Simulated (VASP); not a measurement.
# BAs in VASP: single point with PBE+D3(BJ)

Aim: the single point of BAs with PBE+D3(BJ).

Everything below comes from runs of VASP 6.6.1. Logs are shortened: lines on timing, memory, paths and dates and some standing lists are left out, and cuts for length are marked.

## (1) The cell of the first run

The cell holds a slab with vacuum, 2 atoms: a = 3.343 Å, b = 3.343 Å, c = 21.320 Å, α = 90.00°, β = 90.00°, γ = 120.00°.

## (2) Single point, PBE+D3(BJ)

File INCAR:

```
SYSTEM = BAs
PREC = Accurate
ENCUT = 420
EDIFF = 1E-6
ISMEAR = 0
SIGMA = 0.04
LREAL = .FALSE.
LASPH = .TRUE.
NELM = 120
ALGO = Normal
ISIF = 2
LWAVE = .FALSE.
LCHARG = .FALSE.
LDIPOL = .TRUE.
IDIPOL = 3
DIPOL = 0.5 0.5 0.647
GGA = PE
IVDW = 12
NBANDS = 11
GGA_COMPAT = .FALSE.
NELMDL = -8
```

File KPOINTS:

```
Automatic mesh
0
G
  12 12 1
  0 0 0
```

File POSCAR:

```
BAs
1.0
    3.3434424726      0.0000000000      0.0000000000
   -1.6717212363      2.8955061174      0.0000000000
    0.0000000000      0.0000000000     21.3200000000
B As
1 1
Direct
    0.3333333333      0.6666666667      0.6482259678
    0.0000000000      0.0000000000      0.6448864879
```

Potentials or basis: VASP PAW PBE potentials, release 64 (B, As).

The run is started by

```sh
$ cat potpaw_PBE.64/B/POTCAR potpaw_PBE.64/As/POTCAR > POTCAR
$ mpirun -np 1 vasp_std > vasp.out
```

OUTCAR:

```text
SYSTEM = BAs
   PREC = Accurate
   ENCUT = 420
   EDIFF = 1E-6
   ISMEAR = 0
   LREAL = .FALSE.
   LASPH = .TRUE.
   NELM = 120
   ISIF = 2
   GGA = PE
   IVDW = 12
   NELMDL = -8
 IVDW          = 12

 ion  position               nearest neighbor table
   1  0.333  0.667  0.648-   2 1.93   2 1.93   2 1.93
   2  0.000  0.000  0.645-   1 1.93   1 1.93   1 1.93

  LATTYP: Found a hexagonal cell.
 ALAT       =     3.3434424726
 C/A-ratio  =     6.3766612331

  Lattice vectors:

 A1 = (   3.3434424726,   0.0000000000,   0.0000000000)
 A2 = (  -1.6717212363,   2.8955061174,   0.0000000000)
 A3 = (   0.0000000000,   0.0000000000,  21.3200000000)

Analysis of symmetry for initial positions (statically):
=====================================================================
 Subroutine PRICEL returns:
 Original cell was already a primitive cell.

 Routine SETGRP: Setting up the symmetry group for a
 hexagonal supercell.

 Subroutine GETGRP returns: Found  6 space group operations
 (whereof  6 operations were pure point group operations)
 out of a pool of 24 trial point group operations.

The static configuration has the point symmetry C_3v.

Analysis of symmetry for dynamics (positions and initial velocities):
=====================================================================
 Subroutine PRICEL returns:
 Original cell was already a primitive cell.

 Routine SETGRP: Setting up the symmetry group for a
 hexagonal supercell.

 Subroutine GETGRP returns: Found  6 space group operations
 (whereof  6 operations were pure point group operations)
 out of a pool of 24 trial point group operations.

The dynamic configuration has the point symmetry C_3v.

 Subroutine INISYM returns: Found  6 space group operations
 (whereof  6 operations are pure point group operations),
 and found     1 'primitive' translations

----------------------------------------------------------------------------------------

                                     Primitive cell

  volume of cell :     206.3980

  direct lattice vectors                    reciprocal lattice vectors
     3.343442473  0.000000000  0.000000000     0.299092928  0.172681383  0.000000000
    -1.671721236  2.895506117  0.000000000     0.000000000  0.345362765  0.000000000
     0.000000000  0.000000000 21.320000000     0.000000000  0.000000000  0.046904315

  length of vectors
     3.343442473  3.343442473 21.320000000     0.345362765  0.345362765  0.046904315

  position of ions in fractional coordinates (direct lattice)
     0.333333333  0.666666667  0.648225968
[... 88 lines left out ...]
   EFERMI_NEDOS =   21; number of points for ismear=-14 and -15
   IALGO  =     38    algorithm
   IMIX   =      4    mixing-type and parameters
     AMIX     =   0.40;   BMIX     =  1.00
     AMIX_MAG =   1.60;   BMIX_MAG =  1.00
  volume/ion in A,a.u.               =     103.20       696.42
  Fermi-wavevector in a.u.,A,eV,Ry     =   0.554034  1.046972  4.176356  0.306954
  Thomas-Fermi vector in A             =   1.587165
   LORBIT       =      0    0 simple, 1 ext, 2 COOP (PROOUT), +10 PAW based schemes
   GGA     = PE    functional components
   LHFCALC =     F    Hartree Fock is set to
   AEXX    =    0.0000 exact exchange contribution
   IVDW    =    12    specifies the selected vdW correction
   LEPSILON=     F    determine dielectric tensor
   LRPA    =     F    only Hartree local field effects (RPA)
 non-spin polarized calculation
 Gauss-broadening in eV      SIGMA  =   0.04
  energy-cutoff  :      420.00
  volume of cell :      206.40
 maximum number of plane-waves:      4083
 NGX is ok and might be reduce to    24
   NGX = 11   NGY = 11   NGZ = 71

 dipolmoment           0.000000      0.000000     -0.000000 electrons x Angstroem

 number of electron       8.0000001 magnetization

 dipolmoment           0.000000      0.000000      0.003404 electrons x Angstroem

 Free energy of the ion-electron system (eV)
  ---------------------------------------------------
  ext. energy  EPLUGINS =         0.00000000
  ---------------------------------------------------
  free energy    TOTEN  =       -10.62023373 eV

  energy without entropy =      -10.62023373  energy(sigma->0) =      -10.62023373

 E-fermi :  -3.2231     XC(G=0):  -2.0521

 val. band max:       -3.4538100345   @ k =   0.3333   0.3333   0.0000
 cond. band min:      -2.7215296977   @ k =   0.3333   0.3333   0.0000
 fundamental gap:      0.7322803368
 Fermi energy:        -3.2230838892

 k-point     1 :       0.0000    0.0000    0.0000
  band No.  band energies     occupation
      1     -17.4459      2.00000
      2      -7.5211      2.00000
      3      -4.9275      2.00000
      4      -4.9275      2.00000
      5       0.0984      0.00000
      6       0.7719      0.00000
      7       1.1567      0.00000
      8       1.4711      0.00000
      9       1.4986      0.00000
     10       1.4986      0.00000
     11       2.3427      0.00000
[... 239 lines left out ...]
 k-point    19 :       0.3333    0.3333    0.0000
  band No.  band energies     occupation
      1     -14.4163      2.00000
      2     -11.4200      2.00000
      3      -9.5786      2.00000
      4      -3.4538      2.00000
      5      -2.7215      0.00000
      6       2.9193      0.00000
      7       3.3762      0.00000
      8       5.1323      0.00000
      9       5.8343      0.00000
     10       6.1885      0.00000
     11       6.7331      0.00000

------------------------ aborting loop because EDIFF is reached ----------------------------------------

 vacuum level on the upper side and lower side of the slab       (xc-potential included)        -0.109        -0.169

 Edisp (eV)   -0.26758

 E8    (eV) :    -0.1135

  FORCE on cell =-STRESS in cart. coord.  units (eV):
  Direction    XX          YY          ZZ          XY          YZ          ZX
  --------------------------------------------------------------------------------------
  -------------------------------------------------------------------------------------
  Total       1.17120     1.17120    -0.01189     0.00000     0.00000     0.00000
  in kB       9.09151     9.09151    -0.09228     0.00000     0.00000     0.00000
  external pressure =        6.03 kB  Pullay stress =        0.00 kB

 VOLUME and BASIS-vectors are now :
 -----------------------------------------------------------------------------
  energy-cutoff  :      420.00
  volume of cell :      206.40
      direct lattice vectors                 reciprocal lattice vectors
     3.343442473  0.000000000  0.000000000     0.299092928  0.172681383  0.000000000
    -1.671721236  2.895506117  0.000000000     0.000000000  0.345362765  0.000000000
     0.000000000  0.000000000 21.320000000     0.000000000  0.000000000  0.046904315

 POSITION                                       TOTAL-FORCE (eV/Angst)
 -----------------------------------------------------------------------------------
     -0.00000      1.93034     13.82018         0.000000     -0.000000     -0.073399
      0.00000      0.00000     13.74898        -0.000000      0.000000      0.073399
 -----------------------------------------------------------------------------------
    total drift:                               -0.000000      0.000000     -0.000053

  FREE ENERGIE OF THE ION-ELECTRON SYSTEM (eV)
  ---------------------------------------------------
  free  energy   TOTEN  =       -10.8878106211 eV

  energy  without entropy=      -10.8878106211  energy(sigma->0) =      -10.88781062

 vacuum level on the upper side and lower side of the slab         1.297         1.234
```

OSZICAR:

```text
N       E                     dE             d eps       ncg     rms          rms(c)
DAV:   1     0.451956766912E+02    0.45196E+02   -0.22524E+03   418   0.399E+02
DAV:   2    -0.680493945823E+01   -0.52001E+02   -0.46654E+02   604   0.868E+01
DAV:   3    -0.113548111426E+02   -0.45499E+01   -0.45426E+01   561   0.335E+01
[... 16 lines left out ...]
DAV:  20    -0.106202118370E+02   -0.17659E-04   -0.14149E-06   519   0.438E-03    0.689E-04
DAV:  21    -0.106202285079E+02   -0.16671E-04   -0.91655E-07   469   0.267E-03    0.102E-03
DAV:  22    -0.106202314040E+02   -0.28961E-05   -0.70875E-08   525   0.757E-04    0.494E-04
DAV:  23    -0.106202335281E+02   -0.21242E-05   -0.92520E-08   452   0.732E-04    0.108E-04
DAV:  24    -0.106202337314E+02   -0.20330E-06   -0.31950E-09   571   0.184E-04
   1 F= -.10887811E+02 E0= -.10887811E+02  d E =-.111297E-17
```

stdout:

```text
POSCAR found type information on POSCAR B As
 POSCAR found :  2 types and       2 ions
 scaLAPACK will be used
 LDA part: xc-table for (Slater+PW92), standard interpolation
 POSCAR, INCAR and KPOINTS ok, starting setup
 FFT: planning ... GRIDC
 FFT: planning ... GRID_SOFT
 FFT: planning ... GRID
 WAVECAR not read
 entering main loop
```

Wall time 68 s (1 thread of Intel Xeon 8481C, shared host); peak memory 0.28 GiB.

Results:

```
Free energy                : -10.8878 eV
Largest force              : 0.073 eV/Å
Band gap on the k mesh     : 0.73 eV
Dispersion energy per atom : -0.134 eV
```

Forces in eV/Å, atoms in the order of the input:
```
B    0.000  0.000 -0.073
As   0.000  0.000  0.073
```

Levels at points of the mesh, in eV from the valence-band top:
```tsv
k point	band 1	band 2	band 3	band 4	band 5	band 6	band 7	band 8
(0.00, 0.00, 0.00)	-13.99	-4.07	-1.47	-1.47	3.55	4.23	4.61	4.92
(0.50, 0.00, 0.00)	-11.49	-8.33	-3.61	-1.09	1.43	2.66	7.52	8.09
```

Caveat: semilocal functionals underestimate gaps, and a narrow one can read as zero.
